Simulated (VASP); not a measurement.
A run of VASP 6.6.1:

Contents of INCAR:

```
PREC     = Accurate       # precision mode
ENCUT    = 500            # plane-wave cutoff, eV
EDIFF    = 1E-6           # SCF threshold, eV
ISMEAR   = 0              # smearing method
SIGMA    = 0.1            # smearing width, eV
LREAL    = False          # projectors in reciprocal space
LASPH    = True           # aspherical terms in the spheres
NELM     = 120            # most SCF steps
ALGO     = Normal         # electronic algorithm
ISIF     = 2              # what is computed and relaxed
LWAVE    = False          # write WAVECAR
LCHARG   = True           # write CHGCAR
GGA      = PS             # functional
LELF     = True           # ELF
LVHAR    = True         
NBANDS   = 46             # bands
GGA_COMPAT= False
```

File KPOINTS:

```
Automatic mesh
0
Gamma
  4 4 4
```

POSCAR

```
ZnCd3Te4
1.0
    0.0000000000      3.1933750000     -3.1933750000
   -3.1933750000     -6.3867500000     -3.1933750000
   -6.3867500000      3.1933750000      3.1933750000
Zn Cd Te
1 3 4
Direct
    0.7500000000      0.5000000000      0.2500000000
    0.0000000000      0.0000000000      0.0000000000
    0.2500000000      0.5000000000      0.7500000000
    0.5000000000      0.0000000000      0.5000000000
    0.3125000000      0.6250000000      0.4375000000
    0.5625000000      0.1250000000      0.1875000000
    0.8125000000      0.6250000000      0.9375000000
    0.0625000000      0.1250000000      0.6875000000
```

Potentials or basis: VASP PAW PBE potentials, release 64 (Zn, Cd, Te).

Launch:

```bash
$ cat potpaw_PBE.64/Zn/POTCAR potpaw_PBE.64/Cd/POTCAR potpaw_PBE.64/Te/POTCAR > POTCAR
$ mpirun -np 1 vasp_std > vasp.out
```

Hardware: 1 thread of Oxide Virtual Turin-like Processor, on a shared host.

How long does it take, and how much memory?

Run time: 8.1 min on 1 thread of Oxide Virtual Turin-like Processor (shared host), peak memory 0.45 GiB. Counts: scf iterations 14, k points 24.
